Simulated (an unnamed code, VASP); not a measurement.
## One calculation of ScAl7N8, two programs

```
Sc Al N
1.0
     3.16558   -0.00378    5.01362
     3.16558    0.00378   -5.01362
    -3.16558    5.49136   -0.00413
Sc Al N
1 7 8
Cartesian
  0.0000 1.8436 -0.0429
  -1.5652 4.5799 -0.0100
  3.1656 1.8157 -0.0029
  1.5652 4.5799 -0.0100
  1.5965 0.8979 -2.5033
  1.5691 0.8942 2.5104
  0.0000 3.6879 -2.5484
  0.0000 3.6675 2.5356
  3.1656 1.8447 -2.9944
  3.1656 1.8248 1.9507
  1.5975 4.5742 -3.1116
  1.5681 4.5704 1.9020
  1.6687 0.8572 -0.6125
  0.0000 3.7738 -0.6591
  4.6624 0.8572 -0.6125
  3.1656 3.6656 -0.5571
```

Alike in both runs: functional PBEsol; k mesh 4 × 4 × 4; occupations gaussian, width 0.1 eV; no spin polarisation.

The unnamed code relaxed the structure, and its values are those at the end. VASP's run is a single point on that final structure, the one shown.

|  | VASP | unnamed code |
| --- | --- | --- |
| version | VASP 6.6.1 | unnamed code |
| potentials or method | VASP PAW PBE potentials, release 64 (Sc_sv, Al, N) | scalar-relativistic, plane waves, PAW |
| plane-wave cutoff (eV) | 520 | 420 |
| valence electrons in the cell | 72 | 72 |

|  | VASP | unnamed code | unnamed code less VASP |
| --- | --- | --- | --- |
| gap on the k mesh at the Fermi level (eV) | 3.94 | 3.92 | -0.018 |
| least direct gap on the mesh (eV) | 3.94 | 3.92 | -0.018 |
| pressure (GPa) | 0.1 | -0.1 | -0.13 |
| rms of the force components (eV/Å) | 0.014 | 0.005 | -0.0094 |

VASP's potentials were made for PBE, not for PBEsol, and the unnamed code warns of the same on its side.

Cost of the runs:

|  | unnamed code | VASP |
| --- | --- | --- |
| wall time | 25 s | not given |
| run on | 8 threads | 1 core |
| processor | Intel Xeon Platinum 8259CL (Skylake/Cascade Lake) | Intel Xeon 6975P-C (Granite Rapids) |
| launch command | `dft run input.yaml --threads 8 --pin off --max-ram 24576MiB --backend cpu --events-out ev --progress --plain --runs-dir out` | `mpirun -np 1 vasp_std > vasp.out` |

Each time is that of a single run on a host shared with other jobs, which can slow it. The unnamed code's time covers its whole relaxation, of 6 steps. The unnamed code was a development build. These times show the scale of the cost.
